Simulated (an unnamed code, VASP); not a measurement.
**Two plane-wave programs on CsI**

The input INCAR:

```
ALGO     = Normal         # electronic algorithm
EDIFF    = 1E-6           # SCF threshold, eV
ENCUT    = 500            # plane-wave cutoff, eV
GGA      = PE             # functional
GGA_COMPAT= F            
ISIF     = 2              # what is computed and relaxed
ISMEAR   = 0              # smearing method
LASPH    = T              # aspherical terms in the spheres
LCHARG   = F              # write CHGCAR
LREAL    = F              # projectors in reciprocal space
LWAVE    = F              # write WAVECAR
NBANDS   = 15             # bands
NELM     = 120            # most SCF steps
PREC     = Accurate       # precision mode
SIGMA    = 0.01           # smearing width, eV
```

KPOINTS

```
k-points
0
Gamma
  3 3 3
```

POSCAR

```
CsI
1.0
    0.0000000000      4.3710249210      4.3710249210
    4.3710249210      0.0000000000      4.3710249210
    4.3710249210      4.3710249210      0.0000000000
Cs I
1 1
Direct
    0.0000000000      0.0000000000      0.0000000000
    0.2500000000      0.2500000000      0.2500000000
```

Input for the unnamed code:

```yaml
crystal:
  lattice:
    - [0.0, 4.371024921, 4.371024921]
    - [4.371024921, 0.0, 4.371024921]
    - [4.371024921, 4.371024921, 0.0]
  atoms:
    - { symbol: Cs, position: [0.0, 0.0, 0.0] }
    - { symbol: I, position: [0.25, 0.25, 0.25] }
kpoints:
  mp_grid: { grid: [3, 3, 3] }
hamiltonian:
  xc: pbe
scf:
  occupations: { method: fixed }
  n_extra_bands: 4
output:
  forces: true
  stress: true
  eigenvalues: true
```

Alike in both runs: task single point; functional PBE; k mesh 3 × 3 × 3; no spin polarisation.

|  | VASP | unnamed code |
| --- | --- | --- |
| version | VASP 6.6.1 | unnamed code |
| potentials or method | VASP PAW PBE potentials, release 64 (Cs_sv, I) | plane waves |
| plane-wave cutoff (eV) | 500 | 420 |
| occupations | gaussian, width 0.01 eV | fixed |
| valence electrons in the cell | 16 | 26 |

|  | VASP | unnamed code | unnamed code less VASP |
| --- | --- | --- | --- |
| gap on the k mesh at the Fermi level (eV) | 3.75 | 3.75 | +0.003 |
| pressure (GPa) | 0.0 | 0.0 | -0.01 |

VASP's potentials hold 16 valence electrons a cell and the unnamed code's 26, so a difference there can come from the potentials and not from the codes.

Neither program's run includes spin-orbit coupling.

Time and hardware:

- unnamed code: 0.71 s of wall time on 4 threads (processor not recorded), started by `dft run input.yaml --threads 4 --pin off --max-ram 3686MiB --backend cpu --events-out ev --progress --plain --runs-dir out`.

Each time is that of a single run on a shared host, so it is rough. A time includes anything else that the run computed. The unnamed code was a development build. These times show the scale of the cost.
